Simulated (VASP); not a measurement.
# CdF2 (Fm-3m) in VASP: single point with PBE

Aim: the single point of CdF2 with PBE.

Everything below comes from runs of VASP 6.6.1. Logs are shortened: lines on timing, memory, paths and dates and some standing lists are left out, and cuts for length are marked.

### Step 1. The cell of the first run

It takes space group Fm-3m (No. 225, cubic). Conventional cell: a = 5.481 Å, b = 5.481 Å, c = 5.481 Å, α = 90.00°, β = 90.00°, γ = 90.00°. Cd (site symmetry m-3m) has 8 F at 2.37 Å within 3.1 Å. Within 3.1 Å of F (site symmetry -43m) lie 4 Cd at 2.37 Å and 6 F at 2.74 Å.

### Step 2. Single point, PBE

INCAR reads:

```
PREC = Accurate
ENCUT = 600
EDIFF = 1E-6
ISMEAR = 0
SIGMA = 0.02
LREAL = False
LASPH = True
NELM = 120
ALGO = Normal
ISIF = 2
LWAVE = False
LCHARG = False
GGA = PE
NBANDS = 20
GGA_COMPAT = False
```

KPOINTS reads:

```
Automatic mesh
0
Gamma
  8 8 8
```

POSCAR reads:

```
CdF2
1.0
    0.0000000000      2.7406998560      2.7406998560
    2.7406998560      0.0000000000      2.7406998560
    2.7406998560      2.7406998560      0.0000000000
Cd F
1 2
Direct
    0.0000000000      0.0000000000      0.0000000000
    0.2500000000      0.2500000000      0.2500000000
    0.7500000000      0.7500000000      0.7500000000
```

Potentials or basis: VASP PAW PBE potentials, release 64 (Cd, F).

The run is started by

```sh
$ cat potpaw_PBE.64/Cd/POTCAR potpaw_PBE.64/F/POTCAR > POTCAR
$ mpirun -np 1 vasp_std > vasp.out
```

OUTCAR:

```text
PREC = Accurate
   ENCUT = 600
   EDIFF = 1E-6
   ISMEAR = 0
   LREAL = False
   LASPH = True
   NELM = 120
   ISIF = 2
   GGA = PE

 ion  position               nearest neighbor table
   1  0.000  0.000  0.000-   3 2.37   3 2.37   3 2.37   2 2.37   3 2.37   2 2.37   2 2.37   2 2.37

   2  0.250  0.250  0.250-   1 2.37   1 2.37   1 2.37   1 2.37
   3  0.750  0.750  0.750-   1 2.37   1 2.37   1 2.37   1 2.37

  LATTYP: Found a face centered cubic cell.
 ALAT       =     5.4813997120

  Lattice vectors:

 A1 = (   0.0000000000,   2.7406998560,   2.7406998560)
 A2 = (   2.7406998560,   0.0000000000,   2.7406998560)
 A3 = (   2.7406998560,   2.7406998560,   0.0000000000)

Analysis of symmetry for initial positions (statically):
=====================================================================
 Subroutine PRICEL returns:
 Original cell was already a primitive cell.

 Routine SETGRP: Setting up the symmetry group for a
 face centered cubic supercell.

 Subroutine GETGRP returns: Found 48 space group operations
 (whereof 48 operations were pure point group operations)
 out of a pool of 48 trial point group operations.

The static configuration has the point symmetry O_h .

Analysis of symmetry for dynamics (positions and initial velocities):
=====================================================================
 Subroutine PRICEL returns:
 Original cell was already a primitive cell.

 Routine SETGRP: Setting up the symmetry group for a
 face centered cubic supercell.

 Subroutine GETGRP returns: Found 48 space group operations
 (whereof 48 operations were pure point group operations)
 out of a pool of 48 trial point group operations.

The dynamic configuration has the point symmetry O_h .

 Subroutine INISYM returns: Found 48 space group operations
 (whereof 48 operations are pure point group operations),
 and found     1 'primitive' translations

----------------------------------------------------------------------------------------

                                     Primitive cell

  volume of cell :      41.1732

  direct lattice vectors                    reciprocal lattice vectors
     0.000000000  2.740699856  2.740699856    -0.182435154  0.182435154  0.182435154
     2.740699856  0.000000000  2.740699856     0.182435154 -0.182435154  0.182435154
     2.740699856  2.740699856  0.000000000     0.182435154  0.182435154 -0.182435154

  length of vectors
[... 81 lines left out ...]
   LASPH  =      T    aspherical Exc in radial PAW
   ENCUT  =  600.0 eV  44.10 Ry    6.64 a.u.   7.74  7.74  7.74*2*pi/ulx,y,z
   NELM   =    120;   NELMIN=  2; NELMDL= -5     # of ELM steps
   EDIFF  = 0.1E-05   stopping-criterion for ELM
   LREAL  =      F    real-space projection
   EDIFFG = 0.1E-04   stopping-criterion for IOM
   NSW    =      0    number of steps for IOM
   IBRION =     -1    ionic relax: 0-MD 1-quasi-New 2-CG
   NFREE  =      0    steps in history (QN), initial steepest desc. (CG)
   ISIF   =      2    stress and relaxation
   ISYM   =      2    0-nonsym 1-usesym 2-fastsym
   POTIM  = 0.5000    time-step for ionic-motion
   TEBEG  =    0.0;   TEEND  =   0.0 temperature during run
   PSTRESS=    0.0 pullay stress
   NELECT =      26.0000    total number of electrons
   NUPDOWN=      -1.0000    fix difference up-down
   EMIN   =  10.00;   EMAX   =-10.00  energy-range for DOS
   EFERMI =   0.00;   METHOD = LEGACY
   ISMEAR =     0;   SIGMA  =   0.02  broadening in eV -4-tet -1-fermi 0-gaus
   EFERMI_NEDOS =   21; number of points for ismear=-14 and -15
   IALGO  =     38    algorithm
   IMIX   =      4    mixing-type and parameters
     AMIX     =   0.40;   BMIX     =  1.00
     AMIX_MAG =   1.60;   BMIX_MAG =  1.00
  volume/ion in A,a.u.               =      13.72        92.62
  Fermi-wavevector in a.u.,A,eV,Ry     =   1.404520  2.654157 26.839877  1.972675
  Thomas-Fermi vector in A             =   2.527073
   LORBIT       =      0    0 simple, 1 ext, 2 COOP (PROOUT), +10 PAW based schemes
   GGA     = PE    functional components
   LHFCALC =     F    Hartree Fock is set to
   AEXX    =    0.0000 exact exchange contribution
   IVDW    =     0    specifies the selected vdW correction
   LEPSILON=     F    determine dielectric tensor
   LRPA    =     F    only Hartree local field effects (RPA)
 non-spin polarized calculation
 Gauss-broadening in eV      SIGMA  =   0.02
  energy-cutoff  :      600.00
  volume of cell :       41.17
 maximum number of plane-waves:      1387
   NGX = 15   NGY = 15   NGZ = 15

 number of electron      25.9999991 magnetization

 Free energy of the ion-electron system (eV)
  ---------------------------------------------------
  ext. energy  EPLUGINS =         0.00000000
  ---------------------------------------------------
  free energy    TOTEN  =       -10.90849680 eV

  energy without entropy =      -10.90849680  energy(sigma->0) =      -10.90849680

 E-fermi :  -1.4812     XC(G=0): -10.1342

 val. band max:       -1.6872323945   @ k =  -0.2500   0.5000   0.2500
 cond. band min:       1.2002751205   @ k =   0.0000   0.0000   0.0000
 fundamental gap:      2.8875075150
 Fermi energy:        -1.4811815742

 k-point     1 :       0.0000    0.0000    0.0000
  band No.  band energies     occupation
      1     -22.2204      2.00000
      2     -21.2517      2.00000
      3      -7.1667      2.00000
      4      -7.1667      2.00000
      5      -7.1667      2.00000
      6      -6.1715      2.00000
[... 541 lines left out ...]
     19      16.6544      0.00000
     20      20.1514      0.00000

 [... further k-points ...]

------------------------ aborting loop because EDIFF is reached ----------------------------------------

  FORCE on cell =-STRESS in cart. coord.  units (eV):
  Direction    XX          YY          ZZ          XY          YZ          ZX
  --------------------------------------------------------------------------------------
  -------------------------------------------------------------------------------------
  Total        0.0974316      0.0974316      0.0974316     -0.0000000      0.0000000      0.0000000
  in kB        3.7913696      3.7913696      3.7913696     -0.0000000      0.0000000      0.0000000
  external PRESSURE =       3.7913696 kB  Pullay stress =       0.0000000 kB

 VOLUME and BASIS-vectors are now :
 -----------------------------------------------------------------------------
  energy-cutoff  :      600.00
  volume of cell :       41.17
      direct lattice vectors                 reciprocal lattice vectors
     0.000000000  2.740699856  2.740699856    -0.182435154  0.182435154  0.182435154
     2.740699856  0.000000000  2.740699856     0.182435154 -0.182435154  0.182435154
     2.740699856  2.740699856  0.000000000     0.182435154  0.182435154 -0.182435154

 POSITION                                       TOTAL-FORCE (eV/Angst)
 -----------------------------------------------------------------------------------
      0.00000      0.00000      0.00000        -0.000000      0.000000      0.000000
      1.37035      1.37035      1.37035        -0.000000     -0.000000     -0.000000
      4.11105      4.11105      4.11105         0.000000      0.000000      0.000000
 -----------------------------------------------------------------------------------
    total drift:                                0.000000     -0.000000      0.000000

  FREE ENERGIE OF THE ION-ELECTRON SYSTEM (eV)
  ---------------------------------------------------
  free  energy   TOTEN  =       -10.9084968002 eV

  energy  without entropy=      -10.9084968002  energy(sigma->0) =      -10.90849680
```

OSZICAR:

```text
N       E                     dE             d eps       ncg     rms          rms(c)
DAV:   1     0.215527472510E+03    0.21553E+03   -0.16685E+04  1184   0.146E+03
DAV:   2    -0.269288022920E+01   -0.21822E+03   -0.20943E+03  1256   0.361E+02
DAV:   3    -0.126403038729E+02   -0.99474E+01   -0.99145E+01  1312   0.839E+01
DAV:   4    -0.126887935073E+02   -0.48490E-01   -0.48486E-01  1244   0.594E+00
DAV:   5    -0.126889733616E+02   -0.17985E-03   -0.17985E-03  1320   0.330E-01    0.962E+00
DAV:   6    -0.108823193168E+02    0.18067E+01   -0.41716E+00  1480   0.390E+01    0.688E+00
DAV:   7    -0.109278026014E+02   -0.45483E-01   -0.94223E-01  1184   0.878E+00    0.392E+00
DAV:   8    -0.109179752896E+02    0.98273E-02   -0.16186E-01  1200   0.364E+00    0.752E-01
DAV:   9    -0.109078034567E+02    0.10172E-01   -0.38881E-02  1388   0.226E+00    0.983E-02
DAV:  10    -0.109083636372E+02   -0.56018E-03   -0.30904E-03  1200   0.642E-01    0.127E-01
DAV:  11    -0.109084733134E+02   -0.10968E-03   -0.21097E-04  1252   0.151E-01    0.461E-02
DAV:  12    -0.109084951003E+02   -0.21787E-04   -0.69563E-05  1188   0.700E-02    0.194E-02
DAV:  13    -0.109084971813E+02   -0.20810E-05   -0.96759E-06  1244   0.254E-02    0.463E-03
DAV:  14    -0.109084968002E+02    0.38109E-06   -0.10780E-06   988   0.123E-02
   1 F= -.10908497E+02 E0= -.10908497E+02  d E =-.105755E-49
```

It took 13 s on 1 thread of Intel Xeon 8481C, shared host; peak memory 0.18 GiB.

What came out:

```yaml
Free_energy: -10.9085 eV
Pressure: 0.4 GPa
Band_gap_on_the_k_mesh: 2.89 eV (least direct gap 3.45 eV)
```

A k mesh can miss the band edges.
